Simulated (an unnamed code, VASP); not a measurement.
**LiNbO3: VASP beside the unnamed code**

INCAR

```
SYSTEM = LiNbO3
  PREC = Accurate
  ENCUT = 520
  EDIFF = 1E-6
  ISMEAR = 0
  SIGMA = 0.05
  LREAL = .False.
  LASPH = .True.
  NELM = 80
  ALGO = Normal
  ISIF = 2
  LWAVE = .False.
  LCHARG = .False.
  GGA = PE
  NBANDS = 45
```

KPOINTS

```
Automatic mesh
0
Gamma
  6 6 6
  0 0 0
```

Contents of POSCAR:

```
LiNbO3
1.0
    2.6061037402      1.5046346960      5.0026767397
   -2.6061037402      1.5046346960      5.0026767397
    0.0000000000     -3.0092693919      5.0026767397
Li Nb O
2 2 6
Direct
    0.2815913687      0.2815913687      0.2815913687
    0.7815913687      0.7815913687      0.7815913687
    0.0004900497      0.0004900497      0.0004900497
    0.5004900497      0.5004900497      0.5004900497
    0.1104619503      0.3580262714      0.7211003599
    0.7211003599      0.1104619503      0.3580262714
    0.3580262714      0.7211003599      0.1104619503
    0.2211003599      0.8580262714      0.6104619503
    0.8580262714      0.6104619503      0.2211003599
    0.6104619503      0.2211003599      0.8580262714
```

Input for the unnamed code:

```yaml
crystal:
  lattice:
    - [2.6061037402, 1.504634696, 5.0026767397]
    - [-2.6061037402, 1.504634696, 5.0026767397]
    - [0.0, -3.0092693919, 5.0026767397]
  atoms:
    - { symbol: Li, position: [0.2815913687, 0.2815913687, 0.2815913687] }
    - { symbol: Li, position: [0.7815913687, 0.7815913687, 0.7815913687] }
    - { symbol: Nb, position: [0.0004900497, 0.0004900497, 0.0004900497] }
    - { symbol: Nb, position: [0.5004900497, 0.5004900497, 0.5004900497] }
    - { symbol: O, position: [0.1104619503, 0.3580262714, 0.7211003599] }
    - { symbol: O, position: [0.7211003599, 0.1104619503, 0.3580262714] }
    - { symbol: O, position: [0.3580262714, 0.7211003599, 0.1104619503] }
    - { symbol: O, position: [0.2211003599, 0.8580262714, 0.6104619503] }
    - { symbol: O, position: [0.8580262714, 0.6104619503, 0.2211003599] }
    - { symbol: O, position: [0.6104619503, 0.2211003599, 0.8580262714] }
basis:
  ecutwfc: 520.0
kpoints:
  mp_grid: { grid: [6, 6, 6] }
hamiltonian:
  xc: pbe
  pseudopotentials: { kind: paw, paw: { folder: soft_1 } }
scf:
  occupations: { method: gaussian, width: 0.05 }
output:
  forces: true
  stress: true
  eigenvalues: true
```

Alike in both runs: task single point; functional PBE; k mesh 6 × 6 × 6; occupations gaussian, width 0.05 eV; no spin polarisation.

|  | VASP | unnamed code |
| --- | --- | --- |
| version | VASP 6.6.1 | unnamed code |
| potentials or method | VASP PAW PBE potentials, release 64 (Li_sv, Nb_sv, O) | scalar-relativistic, plane waves, PAW |
| plane-wave cutoff (eV) | 520 | 520 |
| valence electrons in the cell | 68 | 68 |

```csv
,VASP,unnamed code,unnamed code less VASP
gap on the k mesh at the Fermi level (eV),3.19,3.20,+0.011
least direct gap on the mesh (eV),3.20,3.21,+0.011
rms of the force components (eV/Å),0.426,0.431,+0.0053
```

Atom by atom the forces differ by 0.009 eV/Å (rms over components). The functional is the same, so the differences come from potentials, cutoffs and numerics.

Noted on VASP's run: the cutoff is under 1.25 times that of the potentials, so the pressure is a little rough.

Run times:

|  | VASP | unnamed code |
| --- | --- | --- |
| wall time | not given | 5.7 s |
| run on | 1 core | 4 threads |
| processor | Intel Xeon 6975P-C (Granite Rapids) | Arm Neoverse V1 |
| launch command | `mpirun -np 1 vasp_std > vasp.out` | `dft run input.yaml --threads 4 --pin off --max-ram 8192MiB --backend cpu --events-out ev --progress --plain --runs-dir out` |

Each run was timed once on a host shared with other jobs, which can slow it. A time includes anything else that the run computed. The unnamed code was a development build.
